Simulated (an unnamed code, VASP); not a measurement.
Two plane-wave programs on Si5HS

```xyz
14
Lattice="3.8194 0.0000 0.0000 -1.9097 3.3077 0.0000 0.0000 0.0000 31.9537" Properties=species:S:1:pos:R:3 pbc="T T T"
Si    0.0334    0.0183    9.3588
Si    1.9415    1.1197   10.1300
Si    1.9092    1.1027   12.4699
Si   -0.0006    2.2051   13.2495
Si    0.0000    2.2052   15.5875
Si    0.0000   -0.0001   16.3662
Si    0.0006    0.0000   18.7042
Si    1.9102    1.1024   19.4838
Si    1.8779    1.0854   21.8237
Si   -0.0334    2.1869   22.5949
S    -0.1670    2.1067   24.7358
S     0.1670    0.0985    7.2179
H     1.0072    2.7848   24.9443
H    -1.0072   -0.5796    7.0095
```

Alike in both runs: functional LDA; k mesh 9 × 9 × 1; occupations gaussian, width 0.03 eV; no spin polarisation.

The unnamed code relaxed the structure, and its values are those at the end. VASP's run is a single point on that final structure, the one shown.

|  | VASP | unnamed code |
| --- | --- | --- |
| version | VASP 6.6.1 | unnamed code |
| potentials or method | VASP PAW LDA potentials, release 64 (Si, S, H), cutoff 400 eV | scalar-relativistic, plane waves, PAW |
| valence electrons in the cell | 54 | 54 |

The unnamed code gave:

```
gap on the k mesh at the Fermi level (eV) : 0.50
least direct gap on the mesh (eV)         : 1.30
rms of the force components (eV/Å)        : 0.001
```

Estimate VASP's values.

gap on the k mesh at the Fermi level (eV): 0.50; least direct gap on the mesh (eV): 1.31; rms of the force components (eV/Å): 0.009.

The unnamed code warns that its potentials were made for another functional, while VASP's fit it. LDA's correlation is that of Perdew and Zunger in VASP and of Perdew and Wang (1992) in the unnamed code. The unnamed code's warnings: xc potential rough in thin density.

Run times:

- unnamed code: 5.0 min of wall time on 2 threads of an AMD EPYC 7R43 (Zen 3), started by `dft run input.yaml --threads 2 --pin off --max-ram 5120MiB --backend cpu --events-out ev --progress --plain --runs-dir out`.

Each time is that of a single run on a host shared with other jobs, which can slow it. The unnamed code's time covers its whole relaxation, of 8 steps. The unnamed code was a development build.
